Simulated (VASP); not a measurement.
Set up this calculation in VASP 6.6.1, as the native input.

* Task: single point
* Functional: PBE
* Potentials or basis: VASP PAW PBE potentials, release 64 (Br)
* Cutoff: 520 eV
* k mesh: 20 × 20 × 1
* Occupations: gaussian, width 0.1 eV
* Spin: no spin polarisation
* Dipole correction: yes
* Further INCAR settings: ALGO = Normal; EDIFF = 1e-06; NBANDS = 10

The structure of Br lies in POSCAR:

```
Br
1.0
    2.8690640849      0.0000000000      0.0000000000
    0.0000000000      2.8690640849      0.0000000000
    0.0000000000      0.0000000000     23.8000000000
Br
1
Direct
    0.5000000000      0.5000000000      0.2941176471
```

The cell was generated, and may not be a known phase.

One way to write it, as run:

INCAR

```
SYSTEM = Br
PREC = Accurate
ENCUT = 520
EDIFF = 1E-6
ISMEAR = 0
SIGMA = 0.1
LREAL = .FALSE.
LASPH = .TRUE.
NELM = 60
ALGO = Normal
ISIF = 2
LWAVE = .FALSE.
LCHARG = .FALSE.
LDIPOL = .TRUE.
IDIPOL = 3
DIPOL = 0.5 0.5 0.294
GGA = PE
NBANDS = 10
```

KPOINTS

```
regular mesh
0
G
  20 20 1
  0 0 0
```

Potentials or basis: VASP PAW PBE potentials, release 64 (Br).

Launch:

```console
$ cat potpaw_PBE.64/Br/POTCAR > POTCAR
$ mpirun -np 1 vasp_std > vasp.out
```

Results of the run:

```yaml
Band_gap_on_the_k_mesh: zero (an odd number of electrons rules out a gap without spin polarisation)
```

Caveat: an odd number of electrons without spin polarisation forces a metal; a magnetic or distorted state may lie lower.

Wall time 2.8 min on 1 thread of Oxide Virtual Turin-like Processor, with other jobs on the host, peak memory 0.31 GiB.
